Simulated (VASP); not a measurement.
# CdH2O2 (P-3m1) in VASP: single point with PBEsol

Aim: the single point of CdH2O2 with PBEsol.

Everything below comes from runs of VASP 6.6.1. Logs are shortened: lines on timing, memory, paths and dates and some standing lists are left out, and cuts for length are marked.

**1. The cell of the first run**

It takes space group P-3m1 (No. 164, trigonal). The conventional cell has a = 3.516 Å, b = 3.516 Å, c = 4.643 Å, α = 90.00°, β = 90.00°, γ = 120.00°. Within 3.1 Å of Cd (site symmetry -3m) lie 6 O at 2.32 Å and 6 H at 2.91 Å. Within 1.3 Å of H (site symmetry 3m) lie 1 O at 0.97 Å. O (site symmetry 3m) has 1 H at 0.97 Å within 1.3 Å.

**2. Single point, PBEsol**

The input, INCAR:

```
SYSTEM = CdH2O2
PREC = Accurate
ENCUT = 600
EDIFF = 1E-6
ISMEAR = 0
SIGMA = 0.01
LREAL = .FALSE.
LASPH = .TRUE.
NELM = 120
ALGO = Normal
ISIF = 2
LWAVE = .FALSE.
LCHARG = .FALSE.
GGA = PS
NBANDS = 21
GGA_COMPAT = .FALSE.
```

The input, KPOINTS:

```
Automatic mesh
0
G
  7 7 5
  0 0 0
```

The input, POSCAR:

```
CdH2O2
1.0
    3.5155259600      0.0000000000      0.0000000000
   -1.7577629800      3.0445347900      0.0000000000
    0.0000000000      0.0000000000      4.6429792900
Cd H O
1 2 2
Direct
    0.0000000000      0.0000000000      0.0000000000
    0.6666666707      0.3333333300      0.5509607194
    0.3333333293      0.6666666700      0.4490392806
    0.6666666707      0.3333333300      0.7593720001
    0.3333333293      0.6666666700      0.2406279999
```

Potentials or basis: VASP PAW PBE potentials, release 64 (Cd, H, O).

Run with:

```
$ cat potpaw_PBE.64/Cd/POTCAR potpaw_PBE.64/H/POTCAR potpaw_PBE.64/O/POTCAR > POTCAR
$ mpirun -np 1 vasp_std > vasp.out
```

OUTCAR:

```text
SYSTEM = CdH2O2
   PREC = Accurate
   ENCUT = 600
   EDIFF = 1E-6
   ISMEAR = 0
   LREAL = .FALSE.
   LASPH = .TRUE.
   NELM = 120
   ISIF = 2
   GGA = PS

 ion  position               nearest neighbor table
   1  0.000  0.000  0.000-   4 2.32   5 2.32   5 2.32   4 2.32   4 2.32   5 2.32
   2  0.667  0.333  0.551-   4 0.97
   3  0.333  0.667  0.449-   5 0.97
   4  0.667  0.333  0.759-   2 0.97   1 2.32   1 2.32   1 2.32
   5  0.333  0.667  0.241-   3 0.97   1 2.32   1 2.32   1 2.32

  LATTYP: Found a hexagonal cell.
 ALAT       =     3.5155259600
 C/A-ratio  =     1.3207068708

  Lattice vectors:

 A1 = (   3.5155259600,   0.0000000000,   0.0000000000)
 A2 = (  -1.7577629800,   3.0445347900,   0.0000000000)
 A3 = (   0.0000000000,   0.0000000000,   4.6429792900)

Analysis of symmetry for initial positions (statically):
=====================================================================
 Subroutine PRICEL returns:
 Original cell was already a primitive cell.

 Routine SETGRP: Setting up the symmetry group for a
 hexagonal supercell.

 Subroutine GETGRP returns: Found 12 space group operations
 (whereof 12 operations were pure point group operations)
 out of a pool of 24 trial point group operations.

The static configuration has the point symmetry D_3d.

Analysis of symmetry for dynamics (positions and initial velocities):
=====================================================================
 Subroutine PRICEL returns:
 Original cell was already a primitive cell.

 Routine SETGRP: Setting up the symmetry group for a
 hexagonal supercell.

 Subroutine GETGRP returns: Found 12 space group operations
 (whereof 12 operations were pure point group operations)
 out of a pool of 24 trial point group operations.

The dynamic configuration has the point symmetry D_3d.

 Subroutine INISYM returns: Found 12 space group operations
 (whereof 12 operations are pure point group operations),
 and found     1 'primitive' translations

----------------------------------------------------------------------------------------

                                     Primitive cell

  volume of cell :      49.6945

  direct lattice vectors                    reciprocal lattice vectors
     3.515525960  0.000000000  0.000000000     0.284452458  0.164228703  0.000000000
    -1.757762980  3.044534790  0.000000000     0.000000000  0.328457406  0.000000000
     0.000000000  0.000000000  4.642979290     0.000000000  0.000000000  0.215378949

  length of vectors
     3.515525960  3.515525961  4.642979290     0.328457406  0.328457406  0.215378949

  position of ions in fractional coordinates (direct lattice)
     0.000000000  0.000000000  0.000000000
     0.666666671  0.333333330  0.550960719
     0.333333329  0.666666670  0.449039281
     0.666666671  0.333333330  0.759372000
     0.333333329  0.666666670  0.240628000

  ion indices of the primitive-cell ions
   primitive index   ion index
                 1           1
                 2           2
                 3           3
                 4           4
                 5           5

----------------------------------------------------------------------------------------

 KPOINTS: Automatic mesh

Automatic generation of k-mesh.
 Grid dimensions read from file:
 generate k-points for:    7    7    5

 Generating k-lattice:

  Cartesian coordinates                     Fractional coordinates (reciprocal lattice)
     0.040636065  0.023461243  0.000000000     0.142857143  0.000000000  0.000000000
     0.000000000  0.046922487  0.000000000     0.000000000  0.142857143  0.000000000
     0.000000000  0.000000000  0.043075790     0.000000000  0.000000000  0.200000000

  Length of vectors
     0.046922487  0.046922487  0.043075790

  Shift w.r.t. Gamma in fractional coordinates (k-lattice)
     0.000000000  0.000000000  0.000000000

 Subroutine IBZKPT returns following result:
 ===========================================

 Found     32 irreducible k-points:

 Following reciprocal coordinates:
            Coordinates               Weight
  0.000000  0.000000  0.000000      1.000000
  0.142857 -0.000000  0.000000      6.000000
  0.285714  0.000000  0.000000      6.000000
  0.428571 -0.000000  0.000000      6.000000
  0.142857  0.142857  0.000000      6.000000
  0.285714  0.142857  0.000000     12.000000
[... 16 lines left out ...]
  0.000000  0.142857  0.400000      6.000000
  0.285714  0.000000  0.400000      6.000000
 [... further k-points ...]
   k-points           NKPTS =     32   k-points in BZ     NKDIM =     32   number of bands    NBANDS=     21
   number of dos      NEDOS =    301   number of ions     NIONS =      5
   total plane-waves  NPLWV =  31360
   dimension x,y,z NGX =    28 NGY =   28 NGZ =   40
   dimension x,y,z NGXF=    56 NGYF=   56 NGZF=   80
   ions per type =               1   2   2
   NGX,Y,Z   is equivalent  to a cutoff of  13.24, 13.24, 14.32 a.u.
   NGXF,Y,Z  is equivalent  to a cutoff of  26.48, 26.48, 28.64 a.u.
 SYSTEM =  CdH2O2
   PREC   = accura    normal or accurate (medium, high low for compatibility)
   ISTART =      0    job   : 0-new  1-cont  2-samecut
   ICHARG =      2    charge: 1-file 2-atom 10-const
   ISPIN  =      1    spin polarized calculation?
   LNONCOLLINEAR =      F non collinear calculations
   LSORBIT =      F    spin-orbit coupling
   LASPH  =      T    aspherical Exc in radial PAW
   ENCUT  =  600.0 eV  44.10 Ry    6.64 a.u.   7.02  7.02  9.27*2*pi/ulx,y,z
   NELM   =    120;   NELMIN=  2; NELMDL= -5     # of ELM steps
   EDIFF  = 0.1E-05   stopping-criterion for ELM
   LREAL  =      F    real-space projection
[... 7 lines left out ...]
   TEBEG  =    0.0;   TEEND  =   0.0 temperature during run
   PSTRESS=    0.0 pullay stress
   NELECT =      26.0000    total number of electrons
   NUPDOWN=      -1.0000    fix difference up-down
   EMIN   =  10.00;   EMAX   =-10.00  energy-range for DOS
   EFERMI =   0.00;   METHOD = LEGACY
   ISMEAR =     0;   SIGMA  =   0.01  broadening in eV -4-tet -1-fermi 0-gaus
   EFERMI_NEDOS =   21; number of points for ismear=-14 and -15
   IALGO  =     38    algorithm
   IMIX   =      4    mixing-type and parameters
     AMIX     =   0.40;   BMIX     =  1.00
     AMIX_MAG =   1.60;   BMIX_MAG =  1.00
  volume/ion in A,a.u.               =       9.94        67.07
  Fermi-wavevector in a.u.,A,eV,Ry     =   1.319157  2.492846 23.676535  1.740176
  Thomas-Fermi vector in A             =   2.449076
   LORBIT       =      0    0 simple, 1 ext, 2 COOP (PROOUT), +10 PAW based schemes
   GGA     = PS    functional components
   LHFCALC =     F    Hartree Fock is set to
   AEXX    =    0.0000 exact exchange contribution
   IVDW    =     0    specifies the selected vdW correction
   LEPSILON=     F    determine dielectric tensor
   LRPA    =     F    only Hartree local field effects (RPA)
 non-spin polarized calculation
 Gauss-broadening in eV      SIGMA  =   0.01
  energy-cutoff  :      600.00
  volume of cell :       49.69
 maximum number of plane-waves:      1669
   NGX = 13   NGY = 13   NGZ = 19

 number of electron      25.9999993 magnetization

 Free energy of the ion-electron system (eV)
  ---------------------------------------------------
  ext. energy  EPLUGINS =         0.00000000
  ---------------------------------------------------
  free energy    TOTEN  =       -23.47716603 eV

  energy without entropy =      -23.47716603  energy(sigma->0) =      -23.47716603

 E-fermi :  -0.0818     XC(G=0): -10.2199

 val. band max:       -0.1341397838   @ k =   0.4286  -0.0000   0.0000
 cond. band min:       1.4845081745   @ k =   0.0000   0.0000   0.0000
 fundamental gap:      1.6186479583
 Fermi energy:        -0.0817647586

 k-point     1 :       0.0000    0.0000    0.0000
  band No.  band energies     occupation
      1     -18.6290      2.00000
      2     -17.6026      2.00000
      3      -7.7487      2.00000
      4      -6.5122      2.00000
      5      -6.5122      2.00000
      6      -5.7615      2.00000
[... 13 lines left out ...]
     20      14.6133      0.00000
     21      17.0274      0.00000

 k-point     2 :       0.1429   -0.0000    0.0000
  band No.  band energies     occupation
      1     -18.5509      2.00000
      2     -17.6346      2.00000
      3      -7.5617      2.00000
      4      -6.5408      2.00000
      5      -6.4282      2.00000
      6      -5.8252      2.00000
[... 13 lines left out ...]
     20      15.1273      0.00000
     21      16.2827      0.00000

 k-point     3 :       0.2857    0.0000    0.0000
  band No.  band energies     occupation
      1     -18.3536      2.00000
      2     -17.7234      2.00000
      3      -7.1477      2.00000
      4      -6.5128      2.00000
      5      -6.2813      2.00000
      6      -6.0246      2.00000
[... 13 lines left out ...]
     20      13.3907      0.00000
     21      15.0319      0.00000

 k-point     4 :       0.4286   -0.0000    0.0000
  band No.  band energies     occupation
      1     -18.1373      2.00000
      2     -17.8475      2.00000
      3      -6.9936      2.00000
      4      -6.2492      2.00000
      5      -6.2433      2.00000
      6      -6.0654      2.00000
[... 13 lines left out ...]
     20      13.3689      0.00000
     21      14.6855      0.00000

 k-point     5 :       0.1429    0.1429    0.0000
  band No.  band energies     occupation
      1     -18.4135      2.00000
      2     -17.6942      2.00000
      3      -7.2427      2.00000
      4      -6.6049      2.00000
      5      -6.2819      2.00000
      6      -5.9261      2.00000
[... 13 lines left out ...]
     20      14.0575      0.00000
     21      15.3478      0.00000
[... 382 lines left out ...]
     20      15.5087      0.00000
     21      15.5088      0.00000

 k-point    22 :       0.1429   -0.0000    0.4000
  band No.  band energies     occupation
      1     -18.3000      2.00000
      2     -17.9186      2.00000
      3      -7.1548      2.00000
      4      -6.7381      2.00000
      5      -6.4159      2.00000
      6      -5.8232      2.00000
[... 13 lines left out ...]
     20      13.2525      0.00000
     21      15.2748      0.00000

 k-point    23 :       0.0000    0.1429    0.4000
  band No.  band energies     occupation
      1     -18.3054      2.00000
      2     -17.9122      2.00000
      3      -7.1995      2.00000
      4      -6.7076      2.00000
      5      -6.4277      2.00000
      6      -5.8314      2.00000
[... 13 lines left out ...]
     20      13.8797      0.00000
     21      15.3605      0.00000

 k-point    24 :       0.2857    0.0000    0.4000
  band No.  band energies     occupation
      1     -18.1828      2.00000
      2     -17.8990      2.00000
      3      -7.0337      2.00000
      4      -6.7775      2.00000
      5      -6.2965      2.00000
      6      -5.9428      2.00000
[... 13 lines left out ...]
     20      13.1062      0.00000
     21      15.0314      0.00000

 [... further k-points ...]

------------------------ aborting loop because EDIFF is reached ----------------------------------------

  FORCE on cell =-STRESS in cart. coord.  units (eV):
  Direction    XX          YY          ZZ          XY          YZ          ZX
  --------------------------------------------------------------------------------------
  -------------------------------------------------------------------------------------
  Total       -0.3073181     -0.3073181      0.7229799      0.0000000      0.0000000      0.0000000
  in kB       -9.9081068     -9.9081068     23.3092772      0.0000000      0.0000000      0.0000000
  external PRESSURE =       1.1643545 kB  Pullay stress =       0.0000000 kB

 VOLUME and BASIS-vectors are now :
 -----------------------------------------------------------------------------
  energy-cutoff  :      600.00
  volume of cell :       49.69
      direct lattice vectors                 reciprocal lattice vectors
     3.515525960  0.000000000  0.000000000     0.284452458  0.164228703  0.000000000
    -1.757762980  3.044534790  0.000000000     0.000000000  0.328457406  0.000000000
     0.000000000  0.000000000  4.642979290     0.000000000  0.000000000  0.215378949

 POSITION                                       TOTAL-FORCE (eV/Angst)
 -----------------------------------------------------------------------------------
      0.00000      0.00000      0.00000         0.000000      0.000000     -0.000000
      1.75776      1.01484      2.55810         0.000000     -0.000000     -0.617979
     -0.00000      2.02969      2.08488        -0.000000      0.000000      0.617979
      1.75776      1.01484      3.52575         0.000000      0.000000      0.709632
     -0.00000      2.02969      1.11723        -0.000000     -0.000000     -0.709632
 -----------------------------------------------------------------------------------
    total drift:                               -0.000000     -0.000000     -0.000000

  FREE ENERGIE OF THE ION-ELECTRON SYSTEM (eV)
  ---------------------------------------------------
  free  energy   TOTEN  =       -23.4771660262 eV

  energy  without entropy=      -23.4771660262  energy(sigma->0) =      -23.47716603
```

It took 54 s on 1 thread of Intel Xeon 8481C, shared host; peak memory 0.2 GiB.

What came out:

```
Free energy            : -23.4772 eV
Pressure               : 0.1 GPa
Largest force          : 0.710 eV/Å
Band gap on the k mesh : 1.62 eV (least direct gap 1.95 eV)
```

Forces on the atoms (eV/Å):
```
Cd   0.000  0.000  0.000
H    0.000  0.000 -0.618
H    0.000  0.000  0.618
O    0.000  0.000  0.710
O    0.000  0.000 -0.710
```

Caveat: the PAW data sets were made with another functional, which shifts forces and pressure a little. A k mesh can miss the band edges.
